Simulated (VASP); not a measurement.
# Si2As (Fm-3m) in VASP: further runs

Si2As is run at these levels: PBE; tasks: relaxation of cell and atoms, single point.

All numbers are computed with VASP 6.6.1; they aren't measurements. Logs are shortened: lines on timing, memory, paths and dates and some standing lists are left out, and cuts for length are marked.

**1. The cell of the first run**

The structure is cubic, space group Fm-3m (No. 225). The conventional cell has a = 6.437 Å, b = 6.437 Å, c = 6.437 Å, α = 90.00°, β = 90.00°, γ = 90.00°. Within 3.7 Å of Si (site symmetry -43m) lie 4 As at 2.79 Å and 6 Si at 3.22 Å. Within 3.7 Å of As (site symmetry m-3m) lie 8 Si at 2.79 Å.

The cell was generated, and may not be a known phase.

**2. Relaxation of cell and atoms, PBE**

Contents of INCAR:

```
PREC = Accurate
ENCUT = 500
EDIFF = 1E-7
ISMEAR = 0
SIGMA = 0.1
LREAL = F
LASPH = T
NELM = 120
ALGO = Normal
ISIF = 3
LWAVE = F
LCHARG = F
GGA = PE
IBRION = 2
NSW = 90
EDIFFG = -0.04
GGA_COMPAT = F
NELMIN = 4
```

Contents of KPOINTS:

```
regular mesh
0
Gamma
  6 6 6
```

Contents of POSCAR:

```
Si2As
1.0
    0.0000000000      3.2185497500      3.2185497500
    3.2185497500      0.0000000000      3.2185497500
    3.2185497500      3.2185497500      0.0000000000
Si As
2 1
Direct
    0.2500000000      0.2500000000      0.2500000000
    0.7500000000      0.7500000000      0.7500000000
    0.0000000000      0.0000000000      0.0000000000
```

Potentials or basis: VASP PAW PBE potentials, release 64 (Si, As).

Launch:

```sh
cat potpaw_PBE.64/Si/POTCAR potpaw_PBE.64/As/POTCAR > POTCAR
mpirun -np 1 vasp_std > vasp.out
```

OUTCAR:

```text
PREC = Accurate
   ENCUT = 500
   EDIFF = 1E-7
   ISMEAR = 0
   LREAL = F
   LASPH = T
   NELM = 120
   ISIF = 3
   GGA = PE
   IBRION = 2
   NSW = 90
   EDIFFG = -0.04
   NELMIN = 4

 ion  position               nearest neighbor table
   1  0.250  0.250  0.250-   3 2.79   3 2.79   3 2.79   3 2.79
   2  0.750  0.750  0.750-   3 2.79   3 2.79   3 2.79   3 2.79
   3  0.000  0.000  0.000-   2 2.79   2 2.79   2 2.79   1 2.79   2 2.79   1 2.79   1 2.79   1 2.79

  LATTYP: Found a face centered cubic cell.
 ALAT       =     6.4370995000

  Lattice vectors:

 A1 = (   0.0000000000,   3.2185497500,   3.2185497500)
 A2 = (   3.2185497500,   0.0000000000,   3.2185497500)
 A3 = (   3.2185497500,   3.2185497500,   0.0000000000)

Analysis of symmetry for initial positions (statically):
=====================================================================
 Subroutine PRICEL returns:
 Original cell was already a primitive cell.

 Routine SETGRP: Setting up the symmetry group for a
 face centered cubic supercell.

 Subroutine GETGRP returns: Found 48 space group operations
 (whereof 48 operations were pure point group operations)
 out of a pool of 48 trial point group operations.

The static configuration has the point symmetry O_h .

Analysis of symmetry for dynamics (positions and initial velocities):
=====================================================================
 Subroutine PRICEL returns:
 Original cell was already a primitive cell.

 Routine SETGRP: Setting up the symmetry group for a
 face centered cubic supercell.

 Subroutine GETGRP returns: Found 48 space group operations
 (whereof 48 operations were pure point group operations)
 out of a pool of 48 trial point group operations.

The dynamic configuration has the point symmetry O_h .

 Subroutine INISYM returns: Found 48 space group operations
 (whereof 48 operations are pure point group operations),
 and found     1 'primitive' translations

----------------------------------------------------------------------------------------

                                     Primitive cell

  volume of cell :      66.6823

  direct lattice vectors                    reciprocal lattice vectors
     0.000000000  3.218549750  3.218549750    -0.155349471  0.155349471  0.155349471
     3.218549750  0.000000000  3.218549750     0.155349471 -0.155349471  0.155349471
     3.218549750  3.218549750  0.000000000     0.155349471  0.155349471 -0.155349471

  length of vectors
     4.551716708  4.551716708  4.551716708     0.269073176  0.269073176  0.269073176

  position of ions in fractional coordinates (direct lattice)
     0.250000000  0.250000000  0.250000000
     0.750000000  0.750000000  0.750000000
     0.000000000  0.000000000  0.000000000

  ion indices of the primitive-cell ions
   primitive index   ion index
                 1           1
                 2           2
                 3           3

----------------------------------------------------------------------------------------

 KPOINTS: regular mesh

Automatic generation of k-mesh.
 Grid dimensions read from file:
 generate k-points for:    6    6    6

 Generating k-lattice:

  Cartesian coordinates                     Fractional coordinates (reciprocal lattice)
    -0.025891578  0.025891578  0.025891578     0.166666667  0.000000000  0.000000000
     0.025891578 -0.025891578  0.025891578     0.000000000  0.166666667  0.000000000
     0.025891578  0.025891578 -0.025891578     0.000000000  0.000000000  0.166666667

  Length of vectors
     0.044845529  0.044845529  0.044845529

  Shift w.r.t. Gamma in fractional coordinates (k-lattice)
     0.000000000  0.000000000  0.000000000

 Subroutine IBZKPT returns following result:
 ===========================================

 Found     16 irreducible k-points:

 Following reciprocal coordinates:
            Coordinates               Weight
  0.000000  0.000000  0.000000      1.000000
  0.166667  0.000000  0.000000      8.000000
  0.333333  0.000000  0.000000      8.000000
  0.500000  0.000000  0.000000      4.000000
  0.166667  0.166667  0.000000      6.000000
  0.333333  0.166667  0.000000     24.000000
[... 8 lines left out ...]
 -0.333333  0.333333  0.166667     24.000000
 -0.333333  0.500000  0.166667     12.000000
   k-points           NKPTS =     16   k-points in BZ     NKDIM =     16   number of bands    NBANDS=     10
   number of dos      NEDOS =    301   number of ions     NIONS =      3
   total plane-waves  NPLWV =  46656
   dimension x,y,z NGX =    36 NGY =   36 NGZ =   36
   dimension x,y,z NGXF=    72 NGYF=   72 NGZF=   72
   ions per type =               2   1
   NGX,Y,Z   is equivalent  to a cutoff of  13.15, 13.15, 13.15 a.u.
   NGXF,Y,Z  is equivalent  to a cutoff of  26.30, 26.30, 26.30 a.u.
 SYSTEM =  unknown system
   PREC   = accura    normal or accurate (medium, high low for compatibility)
   ISTART =      0    job   : 0-new  1-cont  2-samecut
   ICHARG =      2    charge: 1-file 2-atom 10-const
   ISPIN  =      1    spin polarized calculation?
   LNONCOLLINEAR =      F non collinear calculations
   LSORBIT =      F    spin-orbit coupling
   LASPH  =      T    aspherical Exc in radial PAW
   ENCUT  =  500.0 eV  36.75 Ry    6.06 a.u.   8.30  8.30  8.30*2*pi/ulx,y,z
   NELM   =    120;   NELMIN=  4; NELMDL= -5     # of ELM steps
   EDIFF  = 0.1E-06   stopping-criterion for ELM
   LREAL  =      F    real-space projection
   EDIFFG = -.4E-01   stopping-criterion for IOM
   NSW    =     90    number of steps for IOM
   IBRION =      2    ionic relax: 0-MD 1-quasi-New 2-CG
   NFREE  =      1    steps in history (QN), initial steepest desc. (CG)
   ISIF   =      3    stress and relaxation
   ISYM   =      2    0-nonsym 1-usesym 2-fastsym
   POTIM  = 0.5000    time-step for ionic-motion
   TEBEG  =    0.0;   TEEND  =   0.0 temperature during run
   PSTRESS=    0.0 pullay stress
   NELECT =      13.0000    total number of electrons
   NUPDOWN=      -1.0000    fix difference up-down
   EMIN   =  10.00;   EMAX   =-10.00  energy-range for DOS
   EFERMI =   0.00;   METHOD = LEGACY
   ISMEAR =     0;   SIGMA  =   0.10  broadening in eV -4-tet -1-fermi 0-gaus
   EFERMI_NEDOS =   21; number of points for ismear=-14 and -15
   IALGO  =     38    algorithm
   IMIX   =      4    mixing-type and parameters
     AMIX     =   0.40;   BMIX     =  1.00
     AMIX_MAG =   1.60;   BMIX_MAG =  1.00
  volume/ion in A,a.u.               =      22.23       150.00
  Fermi-wavevector in a.u.,A,eV,Ry     =   0.949261  1.793844 12.260166  0.901097
  Thomas-Fermi vector in A             =   2.077527
   LORBIT       =      0    0 simple, 1 ext, 2 COOP (PROOUT), +10 PAW based schemes
   GGA     = PE    functional components
   LHFCALC =     F    Hartree Fock is set to
   AEXX    =    0.0000 exact exchange contribution
   IVDW    =     0    specifies the selected vdW correction
   LEPSILON=     F    determine dielectric tensor
   LRPA    =     F    only Hartree local field effects (RPA)
 conjugate gradient relaxation of ions
 non-spin polarized calculation
 Gauss-broadening in eV      SIGMA  =   0.10
  energy-cutoff  :      500.00
  volume of cell :       66.68
 maximum number of plane-waves:      1711
 NGX is ok and might be reduce to    36
   NGX = 17   NGY = 17   NGZ = 17

--------------------------------------- Ionic step        1  -------------------------------------------

 number of electron      13.0000000 magnetization

 Free energy of the ion-electron system (eV)
  ---------------------------------------------------
  ext. energy  EPLUGINS =         0.00000000
  ---------------------------------------------------
  free energy    TOTEN  =       -13.28331834 eV

  energy without entropy =      -13.27256579  energy(sigma->0) =      -13.27794207

------------------------ aborting loop because EDIFF is reached ----------------------------------------

  FORCE on cell =-STRESS in cart. coord.  units (eV):
  Direction    XX          YY          ZZ          XY          YZ          ZX
  --------------------------------------------------------------------------------------
  -------------------------------------------------------------------------------------
  Total       -2.3673603     -2.3673603     -2.3673603      0.0000000      0.0000000     -0.0000000
  in kB      -56.8806138    -56.8806138    -56.8806138      0.0000000      0.0000000     -0.0000000
  external PRESSURE =     -56.8806138 kB  Pullay stress =       0.0000000 kB

 VOLUME and BASIS-vectors are now :
 -----------------------------------------------------------------------------
  energy-cutoff  :      500.00
  volume of cell :       66.68
      direct lattice vectors                 reciprocal lattice vectors
     0.000000000  3.218549750  3.218549750    -0.155349471  0.155349471  0.155349471
     3.218549750  0.000000000  3.218549750     0.155349471 -0.155349471  0.155349471
     3.218549750  3.218549750  0.000000000     0.155349471  0.155349471 -0.155349471

 POSITION                                       TOTAL-FORCE (eV/Angst)
 -----------------------------------------------------------------------------------
      1.60927      1.60927      1.60927         0.000000      0.000000      0.000000
      4.82782      4.82782      4.82782        -0.000000     -0.000000     -0.000000
      0.00000      0.00000      0.00000        -0.000000     -0.000000     -0.000000
 -----------------------------------------------------------------------------------
    total drift:                                0.000000      0.000000      0.000000

  FREE ENERGIE OF THE ION-ELECTRON SYSTEM (eV)
  ---------------------------------------------------
  free  energy   TOTEN  =       -13.2833183426 eV

  energy  without entropy=      -13.2725657906  energy(sigma->0) =      -13.27794207

--------------------------------------- Ionic step        2  -------------------------------------------

 number of electron      13.0000000 magnetization

 E-fermi :   6.5053     XC(G=0):  -9.9634

 val. band max:        6.4055630146   @ k =   0.1667   0.1667   0.0000
 cond. band min:       6.5478759484   @ k =   0.3333   0.1667   0.0000
 fundamental gap:      0.1423129338
 Fermi energy:         6.5053131122

 k-point     1 :       0.0000    0.0000    0.0000
  band No.  band energies     occupation
      1      -7.6006      2.00000
      2       2.2576      2.00000
      3       3.1080      2.00000
      4       3.6845      2.00000
      5       3.6845      2.00000
      6       3.6845      2.00000
      7       4.7784      2.00000
      8       4.7784      2.00000
      9       4.7784      2.00000
     10       9.9011      0.00000

 k-point     2 :       0.1667    0.0000    0.0000
  band No.  band energies     occupation
      1      -7.3483      2.00000
      2       0.4422      2.00000
      3       2.0473      2.00000
      4       3.1574      2.00000
      5       3.1574      2.00000
      6       4.7235      2.00000
      7       5.3959      2.00000
      8       5.3959      2.00000
      9       7.2352      0.00000
     10       9.0138      0.00000
[... 202 lines left out ...]
 POSITION                                       TOTAL-FORCE (eV/Angst)
 -----------------------------------------------------------------------------------
      1.54801      1.54801      1.54801         0.000000      0.000000     -0.000000
      4.64403      4.64403      4.64403         0.000000     -0.000000      0.000000
      6.19204      3.09602      3.09602        -0.000000     -0.000000      0.000000
 -----------------------------------------------------------------------------------
    total drift:                                0.000000      0.000000      0.000000

  FREE ENERGIE OF THE ION-ELECTRON SYSTEM (eV)
  ---------------------------------------------------
  free  energy   TOTEN  =       -13.4495029540 eV

  energy  without entropy=      -13.4388376485  energy(sigma->0) =      -13.44417030

--------------------------------------- Ionic step        3  -------------------------------------------

 number of electron      13.0000000 magnetization

 Free energy of the ion-electron system (eV)
  ---------------------------------------------------
  ext. energy  EPLUGINS =         0.00000000
  ---------------------------------------------------
  free energy    TOTEN  =       -13.45395471 eV

  energy without entropy =      -13.44353476  energy(sigma->0) =      -13.44874473

 E-fermi :   6.7356     XC(G=0): -10.0611

 val. band max:        6.6446731165   @ k =   0.1667   0.1667   0.0000
 cond. band min:       6.7732619705   @ k =   0.3333   0.1667   0.0000
 fundamental gap:      0.1285888540
 Fermi energy:         6.7356202429

 k-point     1 :       0.0000    0.0000    0.0000
  band No.  band energies     occupation
      1      -7.5329      2.00000
      2       2.6362      2.00000
      3       3.4700      2.00000
      4       3.8689      2.00000
      5       3.8689      2.00000
      6       3.8689      2.00000
      7       4.9766      2.00000
      8       4.9766      2.00000
      9       4.9766      2.00000
     10      10.1869      0.00000

 k-point     2 :       0.1667    0.0000    0.0000
  band No.  band energies     occupation
      1      -7.2738      2.00000
      2       0.6619      2.00000
      3       2.3589      2.00000
      4       3.3295      2.00000
      5       3.3295      2.00000
      6       5.0405      2.00000
      7       5.6083      2.00000
      8       5.6083      2.00000
      9       7.5214      0.00000
     10       9.2506      0.00000
[... 202 lines left out ...]
 POSITION                                       TOTAL-FORCE (eV/Angst)
 -----------------------------------------------------------------------------------
      1.53570      1.53570      1.53570        -0.000000     -0.000000     -0.000000
      4.60709      4.60709      4.60709         0.000000      0.000000      0.000000
      0.00000      0.00000      0.00000         0.000000     -0.000000      0.000000
 -----------------------------------------------------------------------------------
    total drift:                                0.000000      0.000000      0.000000

  FREE ENERGIE OF THE ION-ELECTRON SYSTEM (eV)
  ---------------------------------------------------
  free  energy   TOTEN  =       -13.4539547112 eV

  energy  without entropy=      -13.4435347569  energy(sigma->0) =      -13.44874473

 reached required accuracy - stopping structural energy minimisation
```

Run time: 34 s. Hardware: 1 thread of Intel Xeon (Emerald Rapids), shared host; peak memory 0.21 GiB.

Results:

| Property | Result |
| --- | --- |
| Free energy | -13.4540 eV |
| Relaxed volume | 19.32 Å³/atom |
| Relaxed cell | a = 4.344 Å, b = 4.344 Å, c = 4.344 Å, α = 60.00°, β = 60.00°, γ = 60.00° |
| Space group after relaxing (to 0.1 Å) | Fm-3m (No. 225) |
| Energy gained by relaxing | 56.9 meV/atom |
| Ionic steps | 3 |
| Pressure after relaxing | 0.3 GPa |
| Band gap on the k mesh | zero (an odd number of electrons rules out a gap without spin polarisation) |

The path:
| step | energy change (eV) | largest force (eV/Å) | pressure (GPa) | volume (Å³) |
| --- | --- | --- | --- | --- |
| 1 | 0.0000 | 0.0000 | -5.69 | 66.68 |
| 2 | -0.1662 | 0.0000 | -1.22 | 59.35 |
| 3 | -0.1706 | 0.0000 | 0.26 | 57.95 |

Final structure:
```
Si As
1.0
     0.00000    3.07139    3.07139
     3.07139    0.00000    3.07139
     3.07139    3.07139    0.00000
Si As
2 1
Direct
  0.25000 0.25000 0.25000
  0.75000 0.75000 0.75000
  0.00000 0.00000 0.00000
```

Levels at points of the mesh, in eV from the Fermi level:
```tsv
k point	band 3	band 4	band 5	band 6	band 7	band 8	band 9	band 10
(0.00, 0.00, 0.00)	-3.27	-2.87	-2.87	-2.87	-1.76	-1.76	-1.76	3.45
(0.50, 0.00, 0.00)	-5.35	-4.11	-4.11	-1.00	-1.00	0.16	3.92	4.44
(0.50, 0.50, 0.00)	-6.22	-5.61	-5.61	-2.38	3.87	3.95	3.95	4.78
```

Caveat: an odd number of electrons without spin polarisation forces a metal; a magnetic or distorted state may lie lower.

**3. Single point, PBE**

Contents of INCAR:

```
SYSTEM = Si2As
  PREC = Accurate
  ENCUT = 500
  EDIFF = 1E-6
  ISMEAR = 0
  SIGMA = 0.1
  LREAL = .FALSE.
  LASPH = .TRUE.
  NELM = 120
  ALGO = Normal
  ISIF = 2
  LWAVE = .FALSE.
  LCHARG = .FALSE.
  GGA = PE
  NBANDS = 14
  GGA_COMPAT = .FALSE.
```

Contents of KPOINTS:

```
Automatic mesh
0
G
  6 6 6
  0 0 0
```

POSCAR is that of step 2.

Potentials or basis: VASP PAW PBE potentials, release 64 (Si, As).

Launch:

```sh
cat potpaw_PBE.64/Si/POTCAR potpaw_PBE.64/As/POTCAR > POTCAR
mpirun -np 1 vasp_std > vasp.out
```

Run time: 24 s. Hardware: 1 thread of Intel Xeon 8481C, shared host; peak memory 0.2 GiB.

The run converged. Its results:

| Property | Result |
| --- | --- |
| Free energy | -13.2833 eV |
| Pressure | -5.7 GPa |
| Band gap on the k mesh | zero (an odd number of electrons rules out a gap without spin polarisation) |

Levels at points of the mesh, in eV from the Fermi level:
| k point | band 3 | band 4 | band 5 | band 6 | band 7 | band 8 | band 9 | band 10 |
| --- | --- | --- | --- | --- | --- | --- | --- | --- |
| (0.00, 0.00, 0.00) | -3.90 | -2.51 | -2.51 | -2.51 | -1.49 | -1.49 | -1.49 | 3.21 |
| (0.50, 0.00, 0.00) | -5.63 | -3.61 | -3.61 | -0.74 | -0.74 | -0.25 | 3.05 | 3.98 |
| (0.50, 0.50, 0.00) | -6.18 | -4.93 | -4.93 | -2.05 | 2.83 | 3.44 | 3.44 | 4.21 |

Caveat: the cell stands under tension; an odd number of electrons without spin polarisation forces a metal; a magnetic or distorted state may lie lower.

The gap in the log of VASP goes by the Fermi energy; the results here count the filled bands.